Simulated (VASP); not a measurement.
# P (P4mm) in VASP: further runs

The runs below take P through single point, with PBE+D3(BJ).

All numbers are computed with VASP 6.6.1; they aren't measurements. Logs are shortened: lines on timing, memory, paths and dates and some standing lists are left out, and cuts for length are marked.

## Step 1: The cell of the first run

Symmetry: P4mm, No. 99, tetragonal system. Conventional cell: a = 4.815 Å, b = 4.815 Å, c = 4.815 Å, α = 90.00°, β = 90.00°, γ = 90.00°. Within 3.0 Å of P (site symmetry 4mm) lie 6 P at 2.31 to 2.51 Å. Within 3.0 Å of P (site symmetry 4mm) lie 6 P at 2.31 to 2.51 Å. P (site symmetry 2mm) has 6 P at 2.41 Å within 3.2 Å. P (site symmetry 2mm) has 6 P at 2.41 Å within 3.2 Å. Within 3.2 Å of P (site symmetry 4mm) lie 6 P at 2.41 Å. P (site symmetry 4mm) has 6 P at 2.41 Å within 3.2 Å.

## Step 2: Single point, PBE+D3(BJ) (atom 1 (P) moved -0.100 Å towards its neighbour atom 2 (P) at 2.407 Å)

Contents of INCAR:

```
SYSTEM = P
ALGO     = Normal         ! electronic algorithm
EDIFF    = 1E-6           ! SCF threshold, eV
ENCUT    = 520            ! plane-wave cutoff, eV
GGA      = PE             ! functional
ISIF     = 2              ! what is computed and relaxed
ISMEAR   = 0              ! smearing method
IVDW     = 12             ! dispersion correction
LASPH    = .TRUE.         ! aspherical terms in the spheres
LCHARG   = .FALSE.        ! write CHGCAR
LREAL    = .FALSE.        ! projectors in reciprocal space
LWAVE    = .FALSE.        ! write WAVECAR
NBANDS   = 30             ! bands
NELM     = 80             ! most SCF steps
PREC     = Accurate       ! precision mode
SIGMA    = 0.15           ! smearing width, eV
```

Contents of KPOINTS:

```
k-points
0
G
  12 12 12
  0 0 0
```

Contents of POSCAR:

```
P
1.0
    0.0000000000     -4.8145205296      0.0000000000
   -4.8145205296      0.0000000000      0.0000000000
    0.0000000000      0.0000000000     -4.8147372170
P
8
Direct
    0.5000000000      0.5000000000      0.5207695655
    0.5000000000      0.5000000000      0.0000000000
    0.0000000000      0.5000000000      0.5000000000
    0.0000000000      0.5000000000      0.0000000000
    0.5000000000      0.0000000000      0.5000000000
    0.5000000000      0.0000000000      0.0000000000
    0.0000000000      0.0000000000      0.5000000000
    0.0000000000      0.0000000000      0.0000000000
```

Potentials or basis: VASP PAW PBE potentials, release 64 (P).

Run with:

```sh
$ cat potpaw_PBE.64/P/POTCAR > POTCAR
$ mpirun -np 1 vasp_std > vasp.out
```

OUTCAR:

```text
SYSTEM = P
   EDIFF = 1E-6
   ENCUT = 520
   GGA = PE
   ISIF = 2
   ISMEAR = 0
   IVDW = 12
   LASPH = .TRUE.
   LREAL = .FALSE.
   NELM = 80
   PREC = Accurate
 IVDW          = 12

 ion  position               nearest neighbor table
   1  0.500  0.500  0.521-   2 2.31   3 2.41   5 2.41   5 2.41   3 2.41   2 2.51
   2  0.500  0.500  0.000-   1 2.31   4 2.41   6 2.41   6 2.41   4 2.41   1 2.51
   3  0.000  0.500  0.500-   7 2.41   7 2.41   4 2.41   4 2.41   1 2.41   1 2.41
   4  0.000  0.500  0.000-   2 2.41   8 2.41   8 2.41   2 2.41   3 2.41   3 2.41
   5  0.500  0.000  0.500-   7 2.41   7 2.41   6 2.41   6 2.41   1 2.41   1 2.41
   6  0.500  0.000  0.000-   2 2.41   8 2.41   2 2.41   8 2.41   5 2.41   5 2.41
   7  0.000  0.000  0.500-   3 2.41   5 2.41   3 2.41   5 2.41   8 2.41   8 2.41
   8  0.000  0.000  0.000-   4 2.41   6 2.41   4 2.41   6 2.41   7 2.41   7 2.41

  LATTYP: Found a simple tetragonal cell.
 ALAT       =     4.8145205296
 C/A-ratio  =     1.0000450071

  Lattice vectors:

 A1 = (   0.0000000000,  -4.8145205296,   0.0000000000)
 A2 = (  -4.8145205296,   0.0000000000,   0.0000000000)
 A3 = (   0.0000000000,   0.0000000000,  -4.8147372170)

Analysis of symmetry for initial positions (statically):
=====================================================================
 Subroutine PRICEL returns:
 Original cell was already a primitive cell.

 Routine SETGRP: Setting up the symmetry group for a
 simple tetragonal supercell.

 Subroutine GETGRP returns: Found  8 space group operations
 (whereof  8 operations were pure point group operations)
 out of a pool of 16 trial point group operations.

The static configuration has the point symmetry C_4v.

Analysis of symmetry for dynamics (positions and initial velocities):
=====================================================================
 Subroutine PRICEL returns:
 Original cell was already a primitive cell.

 Routine SETGRP: Setting up the symmetry group for a
 simple tetragonal supercell.

 Subroutine GETGRP returns: Found  8 space group operations
 (whereof  8 operations were pure point group operations)
 out of a pool of 16 trial point group operations.

The dynamic configuration has the point symmetry C_4v.

 Subroutine INISYM returns: Found  8 space group operations
 (whereof  8 operations are pure point group operations),
 and found     1 'primitive' translations

----------------------------------------------------------------------------------------

                                     Primitive cell

  volume of cell :     111.6037

  direct lattice vectors                    reciprocal lattice vectors
     0.000000000 -4.814520530  0.000000000     0.000000000 -0.207705003  0.000000000
    -4.814520530  0.000000000  0.000000000    -0.207705003  0.000000000  0.000000000
     0.000000000  0.000000000 -4.814737217     0.000000000  0.000000000 -0.207695655

  length of vectors
     4.814520530  4.814520530  4.814737217     0.207705003  0.207705003  0.207695655

  position of ions in fractional coordinates (direct lattice)
     0.500000000  0.500000000  0.520769565
     0.500000000  0.500000000  0.000000000
     0.000000000  0.500000000  0.500000000
     0.000000000  0.500000000  0.000000000
     0.500000000  0.000000000  0.500000000
     0.500000000  0.000000000  0.000000000
     0.000000000  0.000000000  0.500000000
     0.000000000  0.000000000  0.000000000

  ion indices of the primitive-cell ions
   primitive index   ion index
                 1           1
                 2           2
                 3           3
                 4           4
                 5           5
                 6           6
                 7           7
                 8           8

----------------------------------------------------------------------------------------

 KPOINTS: k-points

Automatic generation of k-mesh.
 Grid dimensions read from file:
 generate k-points for:   12   12   12

 Generating k-lattice:

  Cartesian coordinates                     Fractional coordinates (reciprocal lattice)
     0.000000000 -0.017308750  0.000000000     0.083333333  0.000000000  0.000000000
    -0.017308750  0.000000000  0.000000000     0.000000000  0.083333333  0.000000000
     0.000000000  0.000000000 -0.017307971     0.000000000  0.000000000  0.083333333

  Length of vectors
     0.017308750  0.017308750  0.017307971

  Shift w.r.t. Gamma in fractional coordinates (k-lattice)
     0.000000000  0.000000000  0.000000000

 Subroutine IBZKPT returns following result:
 ===========================================

 Found    196 irreducible k-points:

 Following reciprocal coordinates:
            Coordinates               Weight
  0.000000  0.000000  0.000000      1.000000
  0.083333  0.000000  0.000000      4.000000
  0.166667  0.000000  0.000000      4.000000
  0.250000  0.000000  0.000000      4.000000
  0.333333  0.000000  0.000000      4.000000
  0.416667  0.000000  0.000000      4.000000
[... 16 lines left out ...]
  0.333333  0.333333  0.000000      4.000000
  0.416667  0.333333  0.000000      8.000000
 [... further k-points ...]
   k-points           NKPTS =    196   k-points in BZ     NKDIM =    196   number of bands    NBANDS=     30
   number of dos      NEDOS =    301   number of ions     NIONS =      8
   total plane-waves  NPLWV =  46656
   dimension x,y,z NGX =    36 NGY =   36 NGZ =   36
   dimension x,y,z NGXF=    72 NGYF=   72 NGZF=   72
   ions per type =               8
   NGX,Y,Z   is equivalent  to a cutoff of  12.43, 12.43, 12.43 a.u.
   NGXF,Y,Z  is equivalent  to a cutoff of  24.86, 24.86, 24.86 a.u.
 SYSTEM =  P
   PREC   = accura    normal or accurate (medium, high low for compatibility)
   ISTART =      0    job   : 0-new  1-cont  2-samecut
   ICHARG =      2    charge: 1-file 2-atom 10-const
   ISPIN  =      1    spin polarized calculation?
   LNONCOLLINEAR =      F non collinear calculations
   LSORBIT =      F    spin-orbit coupling
   LASPH  =      T    aspherical Exc in radial PAW
   ENCUT  =  520.0 eV  38.22 Ry    6.18 a.u.   8.95  8.95  8.95*2*pi/ulx,y,z
   NELM   =     80;   NELMIN=  2; NELMDL= -5     # of ELM steps
   EDIFF  = 0.1E-05   stopping-criterion for ELM
   LREAL  =      F    real-space projection
   EDIFFG = 0.1E-04   stopping-criterion for IOM
   NSW    =      0    number of steps for IOM
   IBRION =     -1    ionic relax: 0-MD 1-quasi-New 2-CG
   NFREE  =      0    steps in history (QN), initial steepest desc. (CG)
   ISIF   =      2    stress and relaxation
   ISYM   =      2    0-nonsym 1-usesym 2-fastsym
   POTIM  = 0.5000    time-step for ionic-motion
   TEBEG  =    0.0;   TEEND  =   0.0 temperature during run
   PSTRESS=    0.0 pullay stress
   NELECT =      40.0000    total number of electrons
   NUPDOWN=      -1.0000    fix difference up-down
   EMIN   =  10.00;   EMAX   =-10.00  energy-range for DOS
   EFERMI =   0.00;   METHOD = LEGACY
   ISMEAR =     0;   SIGMA  =   0.15  broadening in eV -4-tet -1-fermi 0-gaus
   EFERMI_NEDOS =   21; number of points for ismear=-14 and -15
   IALGO  =     38    algorithm
   IMIX   =      4    mixing-type and parameters
     AMIX     =   0.40;   BMIX     =  1.00
     AMIX_MAG =   1.60;   BMIX_MAG =  1.00
  volume/ion in A,a.u.               =      13.95        94.14
  Fermi-wavevector in a.u.,A,eV,Ry     =   1.162881  2.197526 18.399052  1.352292
  Thomas-Fermi vector in A             =   2.299437
   LORBIT       =      0    0 simple, 1 ext, 2 COOP (PROOUT), +10 PAW based schemes
   GGA     = PE    functional components
   LHFCALC =     F    Hartree Fock is set to
   AEXX    =    0.0000 exact exchange contribution
   IVDW    =    12    specifies the selected vdW correction
   LEPSILON=     F    determine dielectric tensor
   LRPA    =     F    only Hartree local field effects (RPA)
 non-spin polarized calculation
 Gauss-broadening in eV      SIGMA  =   0.15
  energy-cutoff  :      520.00
  volume of cell :      111.60
 maximum number of plane-waves:      3032
 NGX is ok and might be reduce to    36

 number of electron      39.9999982 magnetization

 Free energy of the ion-electron system (eV)
  ---------------------------------------------------
  ext. energy  EPLUGINS =         0.00000000
  ---------------------------------------------------
  free energy    TOTEN  =       -42.06953783 eV

  energy without entropy =      -42.03829443  energy(sigma->0) =      -42.05391613

 E-fermi :  10.2730     XC(G=0): -11.4676

 val. band max:       10.2694052880   @ k =   0.4167   0.4167   0.2500
 cond. band min:      10.2749741628   @ k =   0.5000   0.3333   0.2500
 fundamental gap:      0.0055688748
 Fermi energy:        10.2729744165

 k-point     1 :       0.0000    0.0000    0.0000
  band No.  band energies     occupation
      1      -6.6883      2.00000
      2      -2.1727      2.00000
      3      -2.1350      2.00000
      4      -2.1287      2.00000
      5       1.2125      2.00000
      6       1.2202      2.00000
[... 22 lines left out ...]
     29      15.5571      0.00000
     30      17.0059      0.00000

 k-point     2 :       0.0833    0.0000    0.0000
  band No.  band energies     occupation
      1      -6.6473      2.00000
      2      -2.3862      2.00000
      3      -2.1120      2.00000
      4      -2.0876      2.00000
      5       1.2387      2.00000
      6       1.2574      2.00000
[... 22 lines left out ...]
     29      15.5833      0.00000
     30      17.0389      0.00000

 k-point     3 :       0.1667    0.0000    0.0000
  band No.  band energies     occupation
      1      -6.5244      2.00000
      2      -2.9169      2.00000
      3      -1.9896      2.00000
      4      -1.9642      2.00000
      5       1.3238      2.00000
      6       1.3687      2.00000
[... 22 lines left out ...]
     29      15.6708      0.00000
     30      16.3071      0.00000

 k-point     4 :       0.2500    0.0000    0.0000
  band No.  band energies     occupation
      1      -6.3202      2.00000
      2      -3.5387      2.00000
      3      -1.7848      2.00000
      4      -1.7588      2.00000
      5       1.0462      2.00000
      6       1.1055      2.00000
[... 22 lines left out ...]
     29      15.8267      0.00000
     30      16.2930      0.00000

 k-point     5 :       0.3333    0.0000    0.0000
  band No.  band energies     occupation
      1      -6.0359      2.00000
      2      -4.1546      2.00000
      3      -1.4990      2.00000
      4      -1.4723      2.00000
      5       0.4157      2.00000
      6       0.4515      2.00000
[... 22 lines left out ...]
     29      16.0473      0.00000
     30      17.2954      0.00000
[... 526 lines left out ...]
     29      15.5749      0.00000
     30      16.4980      0.00000

 k-point    22 :       0.5000    0.2500    0.0000
  band No.  band energies     occupation
      1      -4.8799      2.00000
      2      -4.8561      2.00000
      3      -2.1071      2.00000
      4      -2.0753      2.00000
      5      -0.2957      2.00000
      6      -0.2943      2.00000
[... 22 lines left out ...]
     29      16.5465      0.00000
     30      16.5483      0.00000

 k-point    23 :       0.3333    0.3333    0.0000
  band No.  band energies     occupation
      1      -5.3845      2.00000
      2      -3.5161      2.00000
      3      -3.4949      2.00000
      4      -1.6287      2.00000
      5      -0.8193      2.00000
      6       1.0970      2.00000
[... 22 lines left out ...]
     29      15.8926      0.00000
     30      16.1440      0.00000

 k-point    24 :       0.4167    0.3333    0.0000
  band No.  band energies     occupation
      1      -5.0224      2.00000
      2      -4.0762      2.00000
      3      -3.1444      2.00000
      4      -2.1997      2.00000
      5      -0.4543      2.00000
      6       0.5075      2.00000
[... 22 lines left out ...]
     29      15.4751      0.00000
     30      15.6625      0.00000

 [... further k-points ...]

------------------------ aborting loop because EDIFF is reached ----------------------------------------

 Edisp (eV)   -4.05192

 E8    (eV) :    -1.5308

  FORCE on cell =-STRESS in cart. coord.  units (eV):
  Direction    XX          YY          ZZ          XY          YZ          ZX
  --------------------------------------------------------------------------------------
  -------------------------------------------------------------------------------------
  Total      -0.17796    -0.17796     0.05857     0.00000     0.00000     0.00000
  in kB      -2.55472    -2.55472     0.84077     0.00000     0.00000     0.00000
  external pressure =       -1.42 kB  Pullay stress =        0.00 kB

 VOLUME and BASIS-vectors are now :
 -----------------------------------------------------------------------------
  energy-cutoff  :      520.00
  volume of cell :      111.60
      direct lattice vectors                 reciprocal lattice vectors
     0.000000000 -4.814520530  0.000000000     0.000000000 -0.207705003  0.000000000
    -4.814520530  0.000000000  0.000000000    -0.207705003  0.000000000  0.000000000
     0.000000000  0.000000000 -4.814737217     0.000000000  0.000000000 -0.207695655

 POSITION                                       TOTAL-FORCE (eV/Angst)
 -----------------------------------------------------------------------------------
     -2.40726     -2.40726     -2.50737         0.000000      0.000000      0.379666
     -2.40726     -2.40726      0.00000        -0.000000      0.000000     -0.014700
     -2.40726      0.00000     -2.40737         0.000000      0.000000      0.021960
     -2.40726      0.00000      0.00000         0.000000      0.000000     -0.204844
      0.00000     -2.40726     -2.40737         0.000000      0.000000      0.021960
      0.00000     -2.40726      0.00000         0.000000      0.000000     -0.204844
      0.00000      0.00000     -2.40737         0.000000      0.000000     -0.186906
      0.00000      0.00000      0.00000        -0.000000      0.000000      0.187707
 -----------------------------------------------------------------------------------
    total drift:                                0.000000      0.000000     -0.000056

  FREE ENERGIE OF THE ION-ELECTRON SYSTEM (eV)
  ---------------------------------------------------
  free  energy   TOTEN  =       -46.1214605062 eV

  energy  without entropy=      -46.0902171005  energy(sigma->0) =      -46.10583880
```

It took 2.3 min on 1 thread of Intel Xeon 6975P-C (Granite Rapids), shared host; peak memory 0.51 GiB.

Results:

- Free energy: -46.1215 eV
- Pressure: -0.1 GPa
- Largest force: 0.380 eV/Å
- Band gap on the k mesh: zero (bands 20 and 21 overlap by 2.57 eV)
- Dispersion energy per atom: -0.506 eV

Forces on the atoms (eV/Å):
```
P    0.000  0.000  0.380
P    0.000  0.000 -0.015
P    0.000  0.000  0.022
P    0.000  0.000 -0.205
P    0.000  0.000  0.022
P    0.000  0.000 -0.205
P    0.000  0.000 -0.187
P    0.000  0.000  0.188
```

Stress tensor (GPa, compression positive):
```
-0.26  0.00  0.00
 0.00 -0.26  0.00
 0.00  0.00  0.08
```

Caveat: the cell differs from its parent crystal (atom 1 (P) moved -0.100 Å towards its neighbour atom 2 (P) at 2.407 Å).

(Part 1 of 2 ends here.)
